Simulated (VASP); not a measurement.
# Cr (Im-3m) in VASP: notebook

Runs on Cr. Level: PBE. Tasks: single point.

All numbers are computed with VASP 6.6.1; they aren't measurements. Logs are shortened: lines on timing, memory, paths and dates and some standing lists are left out, and cuts for length are marked.

### Step 1. The cell of the first run

Symmetry: Im-3m, No. 229, cubic system. Conventional cell: a = 2.819 Å, b = 2.819 Å, c = 2.819 Å, α = 90.00°, β = 90.00°, γ = 90.00°. Cr (site symmetry m-3m) has 14 Cr at 2.44 to 2.82 Å within 3.2 Å.

### Step 2. Single point, PBE (volume scaled by 0.97)

Input file INCAR:

```
PREC = Accurate
ENCUT = 520
EDIFF = 1E-6
ISMEAR = 0
SIGMA = 0.1
LREAL = False
LASPH = True
NELM = 60
ALGO = Normal
ISIF = 2
LWAVE = False
LCHARG = False
GGA = PE
NBANDS = 12
```

Input file KPOINTS:

```
Automatic mesh
0
Gamma
  20 20 20
```

Input file POSCAR:

```
Cr
1.0
   -1.4095310408      1.4095310408      1.4095310408
    1.4095310408     -1.4095310408      1.4095310408
    1.4095310408      1.4095310408     -1.4095310408
Cr
1
Direct
    0.0000000000      0.0000000000      0.0000000000
```

Potentials or basis: VASP PAW PBE potentials, release 64 (Cr_pv).

The run is started by

```console
$ cat potpaw_PBE.64/Cr_pv/POTCAR > POTCAR
$ mpirun -np 1 vasp_std > vasp.out
```

OUTCAR:

```text
PREC = Accurate
   ENCUT = 520
   EDIFF = 1E-6
   ISMEAR = 0
   LREAL = False
   LASPH = True
   NELM = 60
   ISIF = 2
   GGA = PE

 ion  position               nearest neighbor table
   1  0.000  0.000  0.000-

  LATTYP: Found a body centered cubic cell.
 ALAT       =     2.8190620816

  Lattice vectors:

 A1 = (  -1.4095310408,   1.4095310408,   1.4095310408)
 A2 = (   1.4095310408,  -1.4095310408,   1.4095310408)
 A3 = (   1.4095310408,   1.4095310408,  -1.4095310408)

Analysis of symmetry for initial positions (statically):
=====================================================================
 Subroutine PRICEL returns:
 Original cell was already a primitive cell.

 Routine SETGRP: Setting up the symmetry group for a
 body centered cubic supercell.

 Subroutine GETGRP returns: Found 48 space group operations
 (whereof 48 operations were pure point group operations)
 out of a pool of 48 trial point group operations.

The static configuration has the point symmetry O_h .

Analysis of symmetry for dynamics (positions and initial velocities):
=====================================================================
 Subroutine PRICEL returns:
 Original cell was already a primitive cell.

 Routine SETGRP: Setting up the symmetry group for a
 body centered cubic supercell.

 Subroutine GETGRP returns: Found 48 space group operations
 (whereof 48 operations were pure point group operations)
 out of a pool of 48 trial point group operations.

The dynamic configuration has the point symmetry O_h .

 Subroutine INISYM returns: Found 48 space group operations
 (whereof 48 operations are pure point group operations),
 and found     1 'primitive' translations

----------------------------------------------------------------------------------------

                                     Primitive cell

  volume of cell :      11.2017

  direct lattice vectors                    reciprocal lattice vectors
    -1.409531041  1.409531041  1.409531041     0.000000000  0.354727910  0.354727910
     1.409531041 -1.409531041  1.409531041     0.354727910  0.000000000  0.354727910
     1.409531041  1.409531041 -1.409531041     0.354727910  0.354727910  0.000000000

  length of vectors
     2.441379378  2.441379378  2.441379378     0.501661021  0.501661021  0.501661021

  position of ions in fractional coordinates (direct lattice)
     0.000000000  0.000000000  0.000000000

  ion indices of the primitive-cell ions
   primitive index   ion index
                 1           1

----------------------------------------------------------------------------------------

 KPOINTS: Automatic mesh

Automatic generation of k-mesh.
 Grid dimensions read from file:
 generate k-points for:   20   20   20

 Generating k-lattice:

  Cartesian coordinates                     Fractional coordinates (reciprocal lattice)
     0.000000000  0.017736395  0.017736395     0.050000000  0.000000000  0.000000000
     0.017736395  0.000000000  0.017736395     0.000000000  0.050000000  0.000000000
     0.017736395  0.017736395  0.000000000     0.000000000  0.000000000  0.050000000

  Length of vectors
     0.025083051  0.025083051  0.025083051

  Shift w.r.t. Gamma in fractional coordinates (k-lattice)
     0.000000000  0.000000000  0.000000000

 Subroutine IBZKPT returns following result:
 ===========================================

 Found    256 irreducible k-points:

 Following reciprocal coordinates:
            Coordinates               Weight
  0.000000  0.000000  0.000000      1.000000
  0.050000  0.000000  0.000000     12.000000
  0.100000  0.000000  0.000000     12.000000
  0.150000  0.000000  0.000000     12.000000
  0.200000  0.000000  0.000000     12.000000
  0.250000  0.000000  0.000000     12.000000
[... 16 lines left out ...]
  0.200000  0.100000  0.000000     48.000000
  0.250000  0.100000 -0.000000     48.000000
 [... further k-points ...]
   k-points           NKPTS =    256   k-points in BZ     NKDIM =    256   number of bands    NBANDS=     12
   number of dos      NEDOS =    301   number of ions     NIONS =      1
   total plane-waves  NPLWV =   5832
   dimension x,y,z NGX =    18 NGY =   18 NGZ =   18
   dimension x,y,z NGXF=    36 NGYF=   36 NGZF=   36
   ions per type =               1
   NGX,Y,Z   is equivalent  to a cutoff of  12.26, 12.26, 12.26 a.u.
   NGXF,Y,Z  is equivalent  to a cutoff of  24.51, 24.51, 24.51 a.u.
 SYSTEM =  unknown system
   PREC   = accura    normal or accurate (medium, high low for compatibility)
   ISTART =      0    job   : 0-new  1-cont  2-samecut
   ICHARG =      2    charge: 1-file 2-atom 10-const
   ISPIN  =      1    spin polarized calculation?
   LNONCOLLINEAR =      F non collinear calculations
   LSORBIT =      F    spin-orbit coupling
   LASPH  =      T    aspherical Exc in radial PAW
   ENCUT  =  520.0 eV  38.22 Ry    6.18 a.u.   4.54  4.54  4.54*2*pi/ulx,y,z
   NELM   =     60;   NELMIN=  2; NELMDL= -5     # of ELM steps
   EDIFF  = 0.1E-05   stopping-criterion for ELM
   LREAL  =      F    real-space projection
   EDIFFG = 0.1E-04   stopping-criterion for IOM
   NSW    =      0    number of steps for IOM
   IBRION =     -1    ionic relax: 0-MD 1-quasi-New 2-CG
   NFREE  =      0    steps in history (QN), initial steepest desc. (CG)
   ISIF   =      2    stress and relaxation
   ISYM   =      2    0-nonsym 1-usesym 2-fastsym
   POTIM  = 0.5000    time-step for ionic-motion
   TEBEG  =    0.0;   TEEND  =   0.0 temperature during run
   PSTRESS=    0.0 pullay stress
   NELECT =      12.0000    total number of electrons
   NUPDOWN=      -1.0000    fix difference up-down
   EMIN   =  10.00;   EMAX   =-10.00  energy-range for DOS
   EFERMI =   0.00;   METHOD = LEGACY
   ISMEAR =     0;   SIGMA  =   0.10  broadening in eV -4-tet -1-fermi 0-gaus
   EFERMI_NEDOS =   21; number of points for ismear=-14 and -15
   IALGO  =     38    algorithm
   IMIX   =      4    mixing-type and parameters
     AMIX     =   0.40;   BMIX     =  1.00
     AMIX_MAG =   1.60;   BMIX_MAG =  1.00
  volume/ion in A,a.u.               =      11.20        75.59
  Fermi-wavevector in a.u.,A,eV,Ry     =   1.675099  3.165479 38.177380  2.805958
  Thomas-Fermi vector in A             =   2.759778
   LORBIT       =      0    0 simple, 1 ext, 2 COOP (PROOUT), +10 PAW based schemes
   GGA     = PE    functional components
   LHFCALC =     F    Hartree Fock is set to
   AEXX    =    0.0000 exact exchange contribution
   IVDW    =     0    specifies the selected vdW correction
   LEPSILON=     F    determine dielectric tensor
   LRPA    =     F    only Hartree local field effects (RPA)
 non-spin polarized calculation
 Gauss-broadening in eV      SIGMA  =   0.10
  energy-cutoff  :      520.00
  volume of cell :       11.20
 maximum number of plane-waves:       321
   NGX =  9   NGY =  9   NGZ =  9

 number of electron      12.0000011 magnetization

 Free energy of the ion-electron system (eV)
  ---------------------------------------------------
  ext. energy  EPLUGINS =         0.00000000
  ---------------------------------------------------
  free energy    TOTEN  =        -9.51088381 eV

  energy without entropy =       -9.50759018  energy(sigma->0) =       -9.50923700

 E-fermi :  11.4365     XC(G=0): -13.8530

 val. band max:       11.4316003062   @ k =  -0.1500   0.2000   0.1000
 cond. band min:      11.4533592375   @ k =   0.1500   0.0500   0.0000
 fundamental gap:      0.0217589313
 Fermi energy:        11.4365306035

 k-point     1 :       0.0000    0.0000    0.0000
  band No.  band energies     occupation
      1     -31.2664      2.00000
      2     -31.2664      2.00000
      3     -31.2664      2.00000
      4       3.4509      2.00000
      5      10.4659      2.00000
      6      10.4659      2.00000
      7      10.4659      2.00000
      8      12.6025      0.00000
      9      12.6025      0.00000
     10      18.5438      0.00000
     11      33.9589      0.00000
     12      33.9589      0.00000

 k-point     2 :       0.0500    0.0000    0.0000
  band No.  band energies     occupation
      1     -31.2923      2.00000
      2     -31.2743      2.00000
      3     -31.2666      2.00000
      4       3.5642      2.00000
      5      10.4210      2.00000
      6      10.4589      2.00000
      7      10.5436      2.00000
      8      12.5509      0.00000
      9      12.6056      0.00000
     10      18.5437      0.00000
     11      33.7144      0.00000
     12      33.9348      0.00000

 k-point     3 :       0.1000    0.0000    0.0000
  band No.  band energies     occupation
      1     -31.3672      2.00000
      2     -31.2971      2.00000
      3     -31.2671      2.00000
      4       3.8961      2.00000
      5      10.2926      2.00000
      6      10.4275      2.00000
      7      10.7728      2.00000
      8      12.4240      0.00000
      9      12.6159      0.00000
     10      18.5437      0.00000
     11      33.0041      0.00000
     12      33.7925      0.00000

 k-point     4 :       0.1500    0.0000    0.0000
  band No.  band energies     occupation
      1     -31.4827      2.00000
      2     -31.3325      2.00000
      3     -31.2678      2.00000
      4       4.4205      2.00000
      5      10.0978      2.00000
      6      10.3492      2.00000
      7      11.1408      1.99997
      8      12.2932      0.00000
      9      12.6365      0.00000
     10      18.5435      0.00000
     11      31.8709      0.00000
     12      33.3784      0.00000

 k-point     5 :       0.2000    0.0000    0.0000
  band No.  band energies     occupation
      1     -31.6263      2.00000
      2     -31.3768      2.00000
      3     -31.2689      2.00000
      4       5.0854      2.00000
      5       9.8608      2.00000
      6      10.2273      2.00000
      7      11.6260      0.00736
      8      12.2310      0.00000
      9      12.6705      0.00000
     10      18.5434      0.00000
     11      30.3778      0.00000
     12      32.6405      0.00000

 k-point     6 :       0.2500    0.0000    0.0000
  band No.  band energies     occupation
      1     -31.7832      2.00000
      2     -31.4257      2.00000
      3     -31.2700      2.00000
      4       5.7961      2.00000
      5       9.6080      2.00000
      6      10.1462      2.00000
      7      12.1964      0.00000
      8      12.2607      0.00000
      9      12.7190      0.00000
     10      18.5431      0.00000
     11      28.6353      0.00000
     12      31.7125      0.00000

 k-point     7 :       0.3000    0.0000    0.0000
  band No.  band energies     occupation
      1     -31.9377      2.00000
      2     -31.4743      2.00000
      3     -31.2712      2.00000
      4       6.3972      2.00000
      5       9.3647      2.00000
      6      10.2766      2.00000
      7      12.3560      0.00000
      8      12.7795      0.00000
      9      12.8076      0.00000
     10      18.5426      0.00000
     11      26.7834      0.00000
     12      30.7693      0.00000

 k-point     8 :       0.3500    0.0000    0.0000
  band No.  band energies     occupation
      1     -32.0751      2.00000
      2     -31.5179      2.00000
      3     -31.2723      2.00000
      4       6.7400      2.00000
      5       9.1528      2.00000
      6      10.7615      2.00000
      7      12.4770      0.00000
      8      12.8450      0.00000
      9      13.4020      0.00000
     10      18.5419      0.00000
     11      24.9673      0.00000
     12      29.9357      0.00000
[... 166 lines left out ...]
 k-point    20 :       0.4500    0.0500    0.0000
  band No.  band energies     occupation
      1     -32.2609      2.00000
      2     -31.5871      2.00000
      3     -31.2839      2.00000
      4       6.8992      2.00000
      5       8.8735      2.00000
      6      12.0587      0.00000
      7      12.5976      0.00000
      8      13.2029      0.00000
      9      14.6201      0.00000
     10      18.5380      0.00000
     11      21.8253      0.00000
     12      28.6686      0.00000

 k-point    21 :       0.1000    0.1000    0.0000
  band No.  band energies     occupation
      1     -31.5449      2.00000
      2     -31.3319      2.00000
      3     -31.2909      2.00000
      4       4.7238      2.00000
      5      10.0741      2.00000
      6      10.1636      2.00000
      7      11.4142      1.24821
      8      12.1793      0.00000
      9      12.7044      0.00000
     10      18.5435      0.00000
     11      31.5486      0.00000
     12      32.6888      0.00000

 k-point    22 :       0.1500    0.1000    0.0000
  band No.  band energies     occupation
      1     -31.6736      2.00000
      2     -31.3748      2.00000
      3     -31.2985      2.00000
      4       5.3718      2.00000
      5       9.8614      2.00000
      6       9.9973      2.00000
      7      11.9297      0.00000
      8      12.1025      0.00000
      9      12.7783      0.00000
     10      18.5433      0.00000
     11      30.3198      0.00000
     12      31.7225      0.00000

 k-point    23 :       0.2000    0.1000    0.0000
  band No.  band energies     occupation
      1     -31.8122      2.00000
      2     -31.4289      2.00000
      3     -31.3023      2.00000
      4       6.0732      2.00000
      5       9.6095      2.00000
      6       9.8821      2.00000
      7      12.1127      0.00000
      8      12.5368      0.00000
      9      12.8655      0.00000
     10      18.5430      0.00000
     11      28.7046      0.00000
     12      30.7854      0.00000

 k-point    24 :       0.2500    0.1000   -0.0000
  band No.  band energies     occupation
      1     -31.9477      2.00000
      2     -31.4850      2.00000
      3     -31.3050      2.00000
      4       6.6770      2.00000
      5       9.3706      2.00000
      6       9.9334      2.00000
      7      12.2113      0.00000
      8      12.8981      0.00000
      9      13.2536      0.00000
     10      18.5426      0.00000
     11      26.8877      0.00000
     12      29.9351      0.00000

 [... further k-points ...]
[... 5 lines left out ...]
  --------------------------------------------------------------------------------------
  -------------------------------------------------------------------------------------
  Total        0.5486400      0.5486400      0.5486400      0.0000000      0.0000000      0.0000000
  in kB       78.4718914     78.4718914     78.4718914      0.0000000      0.0000000      0.0000000
  external PRESSURE =      78.4718914 kB  Pullay stress =       0.0000000 kB

 VOLUME and BASIS-vectors are now :
 -----------------------------------------------------------------------------
  energy-cutoff  :      520.00
  volume of cell :       11.20
      direct lattice vectors                 reciprocal lattice vectors
    -1.409531041  1.409531041  1.409531041     0.000000000  0.354727910  0.354727910
     1.409531041 -1.409531041  1.409531041     0.354727910  0.000000000  0.354727910
     1.409531041  1.409531041 -1.409531041     0.354727910  0.354727910  0.000000000

 POSITION                                       TOTAL-FORCE (eV/Angst)
 -----------------------------------------------------------------------------------
      0.00000      0.00000      0.00000         0.000000      0.000000      0.000000
 -----------------------------------------------------------------------------------
    total drift:                                0.000000     -0.000000     -0.000000

  FREE ENERGIE OF THE ION-ELECTRON SYSTEM (eV)
  ---------------------------------------------------
  free  energy   TOTEN  =        -9.5108838122 eV

  energy  without entropy=       -9.5075901805  energy(sigma->0) =       -9.50923700
```

Wall time 16 s (1 thread of Intel Xeon 6975P-C, shared host); peak memory 0.14 GiB.

Results:

```
Free energy            : -9.5109 eV
Pressure               : 7.8 GPa
Band gap on the k mesh : zero (band 6 reaches 13.97 eV, above the bottom of band 7 at 10.47 eV)
```

Levels at points of the mesh, in eV from the Fermi level:
```
           k point  band 2  band 3  band 4  band 5  band 6  band 7  band 8  band 9  band 10  band 11
(0.00, 0.00, 0.00)  -42.70  -42.70   -7.99   -0.97   -0.97   -0.97    1.17    1.17     7.11    22.52
(0.50, 0.00, 0.00)  -43.02  -42.71   -4.61   -2.59    1.17    1.18    1.53    2.94     7.10    10.28
(0.50, 0.50, 0.50)  -43.39  -43.39   -4.53   -4.53    2.53    2.53    2.53    7.10    10.87    10.87
```

Caveat: the cell differs from its parent crystal (volume scaled by 0.97); the run has no spin polarisation.

### Step 3. Single point, PBE

This run uses another cell than the first one, of 11.55 Å³/atom, 1.031 times its volume.

Input file INCAR:

```
PREC = Accurate
ENCUT = 520
EDIFF = 1E-6
ISMEAR = 0
SIGMA = 0.1
LREAL = False
LASPH = True
NELM = 80
ALGO = Normal
ISIF = 2
LWAVE = False
LCHARG = True
GGA = PE
LELF = True
LVHAR = True
NBANDS = 12
```

KPOINTS is that of step 2.

Input file POSCAR:

```
Cr
1.0
   -1.4239150041      1.4239150041      1.4239150041
    1.4239150041     -1.4239150041      1.4239150041
    1.4239150041      1.4239150041     -1.4239150041
Cr
1
Direct
    0.0000000000      0.0000000000      0.0000000000
```

Potentials or basis: VASP PAW PBE potentials, release 64 (Cr_pv).

The run is started by

```console
$ cat potpaw_PBE.64/Cr_pv/POTCAR > POTCAR
$ mpirun -np 1 vasp_std > vasp.out
```

Run time: 14 s. Hardware: 1 thread of Intel Xeon 6975P-C, shared host; peak memory 0.14 GiB.

It converged, with:

```
Free energy            : -9.5187 eV
Pressure               : -1.1 GPa
Band gap on the k mesh : zero (band 6 reaches 13.42 eV, above the bottom of band 7 at 10.06 eV)
```

Levels at points of the mesh, in eV from the Fermi level:
| k point | band 2 | band 3 | band 4 | band 5 | band 6 | band 7 | band 8 | band 9 | band 10 | band 11 |
| --- | --- | --- | --- | --- | --- | --- | --- | --- | --- | --- |
| (0.00, 0.00, 0.00) | -42.74 | -42.74 | -7.88 | -0.93 | -0.93 | -0.93 | 1.12 | 1.12 | 7.09 | 22.29 |
| (0.50, 0.00, 0.00) | -43.03 | -42.75 | -4.45 | -2.48 | 1.10 | 1.12 | 1.46 | 2.82 | 7.08 | 9.91 |
| (0.50, 0.50, 0.50) | -43.37 | -43.37 | -4.33 | -4.33 | 2.43 | 2.43 | 2.43 | 7.08 | 10.59 | 10.59 |

Caveat: the run has no spin polarisation.

### Step 4. Single point, PBE (volume scaled by 1.03)

Input file INCAR:

```
PREC = Accurate ; ENCUT = 520
EDIFF = 1E-6 ; ISMEAR = 0
SIGMA = 0.1 ; LREAL = F
LASPH = T ; NELM = 80
ALGO = Normal ; ISIF = 2
LWAVE = F ; LCHARG = T
GGA = PE ; LELF = T
LVHAR = T ; NBANDS = 12
```

Input file KPOINTS:

```
regular mesh
0
Gamma
  20 20 20
```

Input file POSCAR:

```
Cr
1.0
   -1.4380140894      1.4380140894      1.4380140894
    1.4380140894     -1.4380140894      1.4380140894
    1.4380140894      1.4380140894     -1.4380140894
Cr
1
Direct
    0.0000000000      0.0000000000      0.0000000000
```

The run is started by

```console
$ cat potpaw_PBE.64/Cr_pv/POTCAR > POTCAR
$ mpirun -np 1 vasp_std > vasp.out
```

Wall time 21 s (1 thread of Intel Xeon 6975P-C, shared host); peak memory 0.15 GiB.

The run converged. Its results:

| Quantity | Value |
| --- | --- |
| Free energy | -9.5099 eV |
| Pressure | -7.6 GPa |
| Band gap on the k mesh | zero (band 6 reaches 12.90 eV, above the bottom of band 7 at 9.68 eV) |

Levels at points of the mesh, in eV from the Fermi level:
```
           k point  band 3  band 4  band 5  band 6  band 7  band 8  band 9  band 10
(0.00, 0.00, 0.00)  -42.78   -7.77   -0.89   -0.89   -0.89    1.09    1.09     7.07
(0.50, 0.00, 0.00)  -42.79   -4.30   -2.37    1.03    1.08    1.41    2.70     7.07
(0.50, 0.50, 0.50)  -43.36   -4.15   -4.15    2.33    2.33    2.33    7.07    10.33
```

Caveat: the cell differs from its parent crystal (volume scaled by 1.03); the run has no spin polarisation. Spin polarisation is off, so any magnetic state and its effect on volume and gap are missing.

### Step 5. Overview

| cell | gap on the mesh (eV) | pressure (GPa) |
| --- | --- | --- |
| a = 2.441 Å, angles 109.5°, 1 atom | none | 7.8 |
| a = 2.466 Å, angles 109.5°, 1 atom | none | -1.1 |
| a = 2.491 Å, angles 109.5°, 1 atom | none | -7.6 |

Alike in all rows: task single point; level PBE; potentials or basis VASP PAW PBE potentials, release 64 (Cr_pv); no spin polarisation; k mesh 20 × 20 × 20; cutoff (eV) 520; smearing gaussian 0.1 eV.

Caveats: the run has no spin polarisation.

Total energies depend on the potentials used, so only differences within one code and one set of settings carry meaning.
